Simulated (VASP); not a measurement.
# Se (Im-3m) in VASP: a series of runs

The runs below take Se through single point, relaxation of cell and atoms, with PBEsol.

Program: VASP 6.6.1. These are calculated values, not measurements. Logs are shortened: lines on timing, memory, paths and dates and some standing lists are left out, and cuts for length are marked.

## 1. The cell of the first run

It takes space group Im-3m (No. 229, cubic). Conventional cell: a = 3.378 Å, b = 3.378 Å, c = 3.378 Å, α = 90.00°, β = 90.00°, γ = 90.00°. Se (site symmetry m-3m) has 14 Se at 2.93 to 3.38 Å within 3.9 Å.

This isn't the form of Se at room conditions, which is trigonal, of chains.

## 2. Single point, PBEsol

Input file INCAR:

```
PREC     = Accurate       # precision mode
ENCUT    = 500            # plane-wave cutoff, eV
EDIFF    = 1E-6           # SCF threshold, eV
ISMEAR   = 0              # smearing method
SIGMA    = 0.1            # smearing width, eV
LREAL    = False          # projectors in reciprocal space
LASPH    = True           # aspherical terms in the spheres
NELM     = 120            # most SCF steps
ALGO     = Normal         # electronic algorithm
ISIF     = 2              # what is computed and relaxed
LWAVE    = False          # write WAVECAR
LCHARG   = False          # write CHGCAR
GGA      = PS             # functional
NBANDS   = 9              # bands
GGA_COMPAT= False
```

Input file KPOINTS:

```
Automatic mesh
0
Gamma
  20 20 20
```

Input file POSCAR:

```
Se
1.0
   -1.6892016486      1.6892016486      1.6892016486
    1.6892016486     -1.6892016486      1.6892016486
    1.6892016486      1.6892016486     -1.6892016486
Se
1
Direct
    0.0000000000      0.0000000000      0.0000000000
```

Potentials or basis: VASP PAW PBE potentials, release 64 (Se).

The run is started by

```sh
> cat potpaw_PBE.64/Se/POTCAR > POTCAR
> mpirun -np 1 vasp_std > vasp.out
```

OUTCAR:

```text
PREC = Accurate
   ENCUT = 500
   EDIFF = 1E-6
   ISMEAR = 0
   LREAL = False
   LASPH = True
   NELM = 120
   ISIF = 2
   GGA = PS

 ion  position               nearest neighbor table
   1  0.000  0.000  0.000-

  LATTYP: Found a body centered cubic cell.
 ALAT       =     3.3784032972

  Lattice vectors:

 A1 = (  -1.6892016486,   1.6892016486,   1.6892016486)
 A2 = (   1.6892016486,  -1.6892016486,   1.6892016486)
 A3 = (   1.6892016486,   1.6892016486,  -1.6892016486)

Analysis of symmetry for initial positions (statically):
=====================================================================
 Subroutine PRICEL returns:
 Original cell was already a primitive cell.

 Routine SETGRP: Setting up the symmetry group for a
 body centered cubic supercell.

 Subroutine GETGRP returns: Found 48 space group operations
 (whereof 48 operations were pure point group operations)
 out of a pool of 48 trial point group operations.

The static configuration has the point symmetry O_h .

Analysis of symmetry for dynamics (positions and initial velocities):
=====================================================================
 Subroutine PRICEL returns:
 Original cell was already a primitive cell.

 Routine SETGRP: Setting up the symmetry group for a
 body centered cubic supercell.

 Subroutine GETGRP returns: Found 48 space group operations
 (whereof 48 operations were pure point group operations)
 out of a pool of 48 trial point group operations.

The dynamic configuration has the point symmetry O_h .

 Subroutine INISYM returns: Found 48 space group operations
 (whereof 48 operations are pure point group operations),
 and found     1 'primitive' translations

----------------------------------------------------------------------------------------

                                     Primitive cell

  volume of cell :      19.2799

  direct lattice vectors                    reciprocal lattice vectors
    -1.689201649  1.689201649  1.689201649     0.000000000  0.295997817  0.295997817
     1.689201649 -1.689201649  1.689201649     0.295997817  0.000000000  0.295997817
     1.689201649  1.689201649 -1.689201649     0.295997817  0.295997817  0.000000000

  length of vectors
     2.925783080  2.925783080  2.925783080     0.418604127  0.418604127  0.418604127

  position of ions in fractional coordinates (direct lattice)
     0.000000000  0.000000000  0.000000000

  ion indices of the primitive-cell ions
   primitive index   ion index
                 1           1

----------------------------------------------------------------------------------------

 KPOINTS: Automatic mesh

Automatic generation of k-mesh.
 Grid dimensions read from file:
 generate k-points for:   20   20   20

 Generating k-lattice:

  Cartesian coordinates                     Fractional coordinates (reciprocal lattice)
     0.000000000  0.014799891  0.014799891     0.050000000  0.000000000  0.000000000
     0.014799891  0.000000000  0.014799891     0.000000000  0.050000000  0.000000000
     0.014799891  0.014799891  0.000000000     0.000000000  0.000000000  0.050000000

  Length of vectors
     0.020930206  0.020930206  0.020930206

  Shift w.r.t. Gamma in fractional coordinates (k-lattice)
     0.000000000  0.000000000  0.000000000

 Subroutine IBZKPT returns following result:
 ===========================================

 Found    256 irreducible k-points:

 Following reciprocal coordinates:
            Coordinates               Weight
  0.000000  0.000000  0.000000      1.000000
  0.050000  0.000000  0.000000     12.000000
  0.100000  0.000000  0.000000     12.000000
  0.150000  0.000000  0.000000     12.000000
  0.200000  0.000000  0.000000     12.000000
  0.250000  0.000000  0.000000     12.000000
[... 16 lines left out ...]
  0.200000  0.100000  0.000000     48.000000
  0.250000  0.100000  0.000000     48.000000
 [... further k-points ...]
   k-points           NKPTS =    256   k-points in BZ     NKDIM =    256   number of bands    NBANDS=      9
   number of dos      NEDOS =    301   number of ions     NIONS =      1
   total plane-waves  NPLWV =  13824
   dimension x,y,z NGX =    24 NGY =   24 NGZ =   24
   dimension x,y,z NGXF=    48 NGYF=   48 NGZF=   48
   ions per type =               1
   NGX,Y,Z   is equivalent  to a cutoff of  13.64, 13.64, 13.64 a.u.
   NGXF,Y,Z  is equivalent  to a cutoff of  27.27, 27.27, 27.27 a.u.
 SYSTEM =  unknown system
   PREC   = accura    normal or accurate (medium, high low for compatibility)
   ISTART =      0    job   : 0-new  1-cont  2-samecut
   ICHARG =      2    charge: 1-file 2-atom 10-const
   ISPIN  =      1    spin polarized calculation?
   LNONCOLLINEAR =      F non collinear calculations
   LSORBIT =      F    spin-orbit coupling
   LASPH  =      T    aspherical Exc in radial PAW
   ENCUT  =  500.0 eV  36.75 Ry    6.06 a.u.   5.33  5.33  5.33*2*pi/ulx,y,z
   NELM   =    120;   NELMIN=  2; NELMDL= -5     # of ELM steps
   EDIFF  = 0.1E-05   stopping-criterion for ELM
   LREAL  =      F    real-space projection
   EDIFFG = 0.1E-04   stopping-criterion for IOM
   NSW    =      0    number of steps for IOM
   IBRION =     -1    ionic relax: 0-MD 1-quasi-New 2-CG
   NFREE  =      0    steps in history (QN), initial steepest desc. (CG)
   ISIF   =      2    stress and relaxation
   ISYM   =      2    0-nonsym 1-usesym 2-fastsym
   POTIM  = 0.5000    time-step for ionic-motion
   TEBEG  =    0.0;   TEEND  =   0.0 temperature during run
   PSTRESS=    0.0 pullay stress
   NELECT =       6.0000    total number of electrons
   NUPDOWN=      -1.0000    fix difference up-down
   EMIN   =  10.00;   EMAX   =-10.00  energy-range for DOS
   EFERMI =   0.00;   METHOD = LEGACY
   ISMEAR =     0;   SIGMA  =   0.10  broadening in eV -4-tet -1-fermi 0-gaus
   EFERMI_NEDOS =   21; number of points for ismear=-14 and -15
   IALGO  =     38    algorithm
   IMIX   =      4    mixing-type and parameters
     AMIX     =   0.40;   BMIX     =  1.00
     AMIX_MAG =   1.60;   BMIX_MAG =  1.00
  volume/ion in A,a.u.               =      19.28       130.11
  Fermi-wavevector in a.u.,A,eV,Ry     =   1.109406  2.096473 16.745794  1.230781
  Thomas-Fermi vector in A             =   2.245945
   LORBIT       =      0    0 simple, 1 ext, 2 COOP (PROOUT), +10 PAW based schemes
   GGA     = PS    functional components
   LHFCALC =     F    Hartree Fock is set to
   AEXX    =    0.0000 exact exchange contribution
   IVDW    =     0    specifies the selected vdW correction
   LEPSILON=     F    determine dielectric tensor
   LRPA    =     F    only Hartree local field effects (RPA)
 non-spin polarized calculation
 Gauss-broadening in eV      SIGMA  =   0.10
  energy-cutoff  :      500.00
  volume of cell :       19.28
 maximum number of plane-waves:       500
 NGX is ok and might be reduce to    24

 number of electron       6.0000001 magnetization

 Free energy of the ion-electron system (eV)
  ---------------------------------------------------
  ext. energy  EPLUGINS =         0.00000000
  ---------------------------------------------------
  free energy    TOTEN  =        -3.39721009 eV

  energy without entropy =       -3.39448154  energy(sigma->0) =       -3.39584581

 E-fermi :   6.0360     XC(G=0): -10.9642

 val. band max:        6.0359712078   @ k =   0.4000   0.0500   0.0000
 cond. band min:       6.0489070751   @ k =  -0.4500  -0.4500   0.2000
 fundamental gap:      0.0129358673
 Fermi energy:         6.0360151981

 k-point     1 :       0.0000    0.0000    0.0000
  band No.  band energies     occupation
      1     -10.5663      2.00000
      2       9.3120      0.00000
      3       9.3120      0.00000
      4       9.3120      0.00000
      5      17.7963      0.00000
      6      18.5722      0.00000
      7      18.5722      0.00000
      8      18.5722      0.00000
      9      21.6062      0.00000

 k-point     2 :       0.0500    0.0000    0.0000
  band No.  band energies     occupation
      1     -10.5102      2.00000
      2       8.9430      0.00000
      3       9.1865      0.00000
      4       9.2892      0.00000
      5      17.9792      0.00000
      6      18.3146      0.00000
      7      18.5445      0.00000
      8      18.8159      0.00000
      9      20.9235      0.00000

 k-point     3 :       0.1000    0.0000    0.0000
  band No.  band energies     occupation
      1     -10.3425      2.00000
      2       7.9860      0.00000
      3       8.8496      0.00000
      4       9.2226      0.00000
      5      17.5350      0.00000
      6      17.7163      0.00000
      7      19.1796      0.00000
      8      19.5079      0.00000
      9      20.5065      0.00000

 k-point     4 :       0.1500    0.0000    0.0000
  band No.  band energies     occupation
      1     -10.0660      2.00000
      2       6.7018      0.00000
      3       8.3869      0.00000
      4       9.1173      0.00000
      5      16.6005      0.00000
      6      17.0172      0.00000
      7      19.9535      0.00000
      8      20.5616      0.00000
      9      20.7201      0.00000
[... 205 lines left out ...]
 k-point    22 :       0.1500    0.1000    0.0000
  band No.  band energies     occupation
      1      -9.5249      2.00000
      2       5.0010      2.00000
      3       7.4649      0.00000
      4       8.5643      0.00000
      5      16.0034      0.00000
      6      16.6475      0.00000
      7      19.5066      0.00000
      8      20.3350      0.00000
      9      22.5122      0.00000

 k-point    23 :       0.2000    0.1000    0.0000
  band No.  band energies     occupation
      1      -9.0546      2.00000
      2       3.7182      2.00000
      3       6.8224      0.00000
      4       8.3587      0.00000
      5      15.3436      0.00000
      6      16.2890      0.00000
      7      19.6171      0.00000
      8      21.5936      0.00000
      9      23.0259      0.00000

 k-point    24 :       0.2500    0.1000    0.0000
  band No.  band energies     occupation
      1      -8.5076      2.00000
      2       2.4258      2.00000
      3       6.2703      0.00092
      4       8.1629      0.00000
      5      14.7616      0.00000
      6      15.9960      0.00000
      7      19.8721      0.00000
      8      23.0589      0.00000
      9      23.6298      0.00000

 [... further k-points ...]
[... 5 lines left out ...]
  --------------------------------------------------------------------------------------
  -------------------------------------------------------------------------------------
  Total        0.0101392      0.0101392      0.0101392      0.0000000      0.0000000      0.0000000
  in kB        0.8425792      0.8425792      0.8425792      0.0000000      0.0000000      0.0000000
  external PRESSURE =       0.8425792 kB  Pullay stress =       0.0000000 kB

 VOLUME and BASIS-vectors are now :
 -----------------------------------------------------------------------------
  energy-cutoff  :      500.00
  volume of cell :       19.28
      direct lattice vectors                 reciprocal lattice vectors
    -1.689201649  1.689201649  1.689201649     0.000000000  0.295997817  0.295997817
     1.689201649 -1.689201649  1.689201649     0.295997817  0.000000000  0.295997817
     1.689201649  1.689201649 -1.689201649     0.295997817  0.295997817  0.000000000

 POSITION                                       TOTAL-FORCE (eV/Angst)
 -----------------------------------------------------------------------------------
      0.00000      0.00000      0.00000         0.000000      0.000000      0.000000
 -----------------------------------------------------------------------------------
    total drift:                                0.000000      0.000000      0.000000

  FREE ENERGIE OF THE ION-ELECTRON SYSTEM (eV)
  ---------------------------------------------------
  free  energy   TOTEN  =        -3.3972100913 eV

  energy  without entropy=       -3.3944815377  energy(sigma->0) =       -3.39584581
```

Run time: 16 s. Hardware: 1 thread of Intel Xeon 8259CL, shared host; peak memory 0.17 GiB.

Results:

```
Free energy            : -3.3972 eV
Pressure               : 0.1 GPa
Band gap on the k mesh : zero (bands 3 and 4 overlap by 7.31 eV)
```

Caveat: the PAW data sets were made with another functional, which shifts forces and pressure a little.

## 3. Relaxation of cell and atoms, PBEsol, target pressure 250 GPa, at which the enthalpy is minimised

This run uses another cell than the first one, of 9.83 Å³/atom.

Input file INCAR:

```
SYSTEM = Se
  PREC = Accurate
  ENCUT = 500
  EDIFF = 1E-7
  ISMEAR = 0
  SIGMA = 0.1
  LREAL = .False.
  LASPH = .True.
  NELM = 120
  ALGO = Normal
  ISIF = 3
  LWAVE = .False.
  LCHARG = .False.
  GGA = PS
  IBRION = 2
  NSW = 70
  EDIFFG = -0.004
  PSTRESS = 2500.0
  GGA_COMPAT = .False.
  NELMIN = 4
```

Input file KPOINTS:

```
regular mesh
0
Gamma
  20 20 20
  0 0 0
```

Input file POSCAR:

```
Se
1.0
   -1.3494658510      1.3494658510      1.3494658510
    1.3494658510     -1.3494658510      1.3494658510
    1.3494658510      1.3494658510     -1.3494658510
Se
1
Direct
    0.0000000000      0.0000000000      0.0000000000
```

Potentials or basis: VASP PAW PBE potentials, release 64 (Se).

The run is started by

```sh
> cat potpaw_PBE.64/Se/POTCAR > POTCAR
> mpirun -np 1 vasp_std > vasp.out
```

OUTCAR:

```text
SYSTEM = Se
   PREC = Accurate
   ENCUT = 500
   EDIFF = 1E-7
   ISMEAR = 0
   LREAL = .False.
   LASPH = .True.
   NELM = 120
   ISIF = 3
   GGA = PS
   IBRION = 2
   NSW = 70
   EDIFFG = -0.004
   PSTRESS = 2500.0
   NELMIN = 4

 ion  position               nearest neighbor table
   1  0.000  0.000  0.000-

  LATTYP: Found a body centered cubic cell.
 ALAT       =     2.6989317020

  Lattice vectors:

 A1 = (  -1.3494658510,   1.3494658510,   1.3494658510)
 A2 = (   1.3494658510,  -1.3494658510,   1.3494658510)
 A3 = (   1.3494658510,   1.3494658510,  -1.3494658510)

Analysis of symmetry for initial positions (statically):
=====================================================================
[... 250 lines left out ...]
  ext. energy  EPLUGINS =         0.00000000
  ---------------------------------------------------
  free energy    TOTEN  =         0.65285674 eV

  energy without entropy =        0.65452669  energy(sigma->0) =        0.65369172

 E-fermi :  17.6574     XC(G=0): -14.2029

 val. band max:       17.6461526253   @ k =  -0.3500   0.3500   0.1000
 cond. band min:      17.6794603845   @ k =   0.3000   0.1500   0.0500
 fundamental gap:      0.0333077592
 Fermi energy:        17.6574253582

 k-point     1 :       0.0000    0.0000    0.0000
  band No.  band energies     occupation
      1      -8.4431      2.00000
      2      26.6035      0.00000
      3      26.6035      0.00000
      4      26.6035      0.00000
      5      32.1574      0.00000
      6      32.1574      0.00000
      7      32.1574      0.00000
[... 221 lines left out ...]
 k-point    24 :       0.2500    0.1000    0.0000
  band No.  band energies     occupation
      1      -4.4091      2.00000
      2      11.9715      2.00000
      3      17.6973      0.57235
      4      21.5884      0.00000
      5      27.7617      0.00000
      6      30.2081      0.00000
      7      34.2372      0.00000

 [... further k-points ...]
[... 5 lines left out ...]
  --------------------------------------------------------------------------------------
  -------------------------------------------------------------------------------------
  Total       15.4259772     15.4259772     15.4259772     -0.0000000      0.0000000     -0.0000000
  in kB     2499.5192714   2499.5192714   2499.5192714     -0.0000000      0.0000000     -0.0000000
  external PRESSURE =      -0.4807286 kB  Pullay stress =    2500.0000000 kB
[... 20 lines left out ...]
  energy  without entropy=        0.6545266919  energy(sigma->0) =        0.65369172

  enthalpy is  TOTEN    =        16.0818007985 eV   P V=       15.4289440603

 reached required accuracy - stopping structural energy minimisation
```

CONTCAR:

```text
Se
   1.00000000000000
    -1.3521211173052154    1.3521211173052154    1.3521211173052154
     1.3521211173052154   -1.3521211173052154    1.3521211173052154
     1.3521211173052154    1.3521211173052154   -1.3521211173052154
  Se
     1
Direct
     0.0000000000000000    0.0000000000000000    0.0000000000000000

  0.00000000E+00  0.00000000E+00  0.00000000E+00
```

Run time: 23 s. Hardware: 1 thread of Intel Xeon 8259CL, shared host; peak memory 0.13 GiB.

What came out:

* Free energy: 0.6529 eV
* Relaxed volume: 9.89 Å³/atom
* Relaxed cell: a = 2.342 Å, b = 2.342 Å, c = 2.342 Å, α = 109.47°, β = 109.47°, γ = 109.47°
* Space group after relaxing (to 0.1 Å): Im-3m (No. 229)
* Energy change on relaxing (the run minimises the enthalpy): -91.7 meV/atom
* Ionic steps: 3
* Pressure after relaxing: 250.0 GPa
* Band gap on the k mesh: zero (bands 3 and 4 overlap by 18.55 eV)

The path:
| step | energy change (eV) | largest force (eV/Å) | pressure (GPa) | volume (Å³) |
| --- | --- | --- | --- | --- |
| 1 | 0.0000 | 0.0000 | 255.24 | 9.83 |
| 2 | -0.6805 | 0.0000 | 215.39 | 10.29 |
| 3 | -0.0917 | 0.0000 | 249.95 | 9.89 |

Final structure:
```cif
data_structure
_symmetry_space_group_name_H-M 'P 1'
_symmetry_Int_Tables_number 1
_cell_length_a 2.3419
_cell_length_b 2.3419
_cell_length_c 2.3419
_cell_angle_alpha 109.471
_cell_angle_beta 109.471
_cell_angle_gamma 109.471
_cell_volume 9.89
loop_
_atom_site_label
_atom_site_type_symbol
_atom_site_fract_x
_atom_site_fract_y
_atom_site_fract_z
_atom_site_occupancy
Se1 Se 0.00000 0.00000 0.00000 1
```

Levels at points of the mesh, in eV from the Fermi level:
```tsv
k point	band 1	band 2	band 3	band 4	band 5	band 6	band 7
(0.00, 0.00, 0.00)	-26.10	8.95	8.95	8.95	14.50	14.50	14.50
(0.50, 0.00, 0.00)	-16.46	-14.96	0.70	4.30	7.05	8.54	23.49
(0.50, 0.50, 0.50)	-7.22	-7.22	-7.22	-7.00	-0.72	-0.72	32.12
```

Caveat: the cell is relaxed towards a set pressure, so the run minimises the enthalpy, not the energy; the PAW data sets were made with another functional, which shifts forces and pressure a little.

(Continued in part 2 of 2.)

The gap in the log of VASP goes by the Fermi energy; the results here count the filled bands.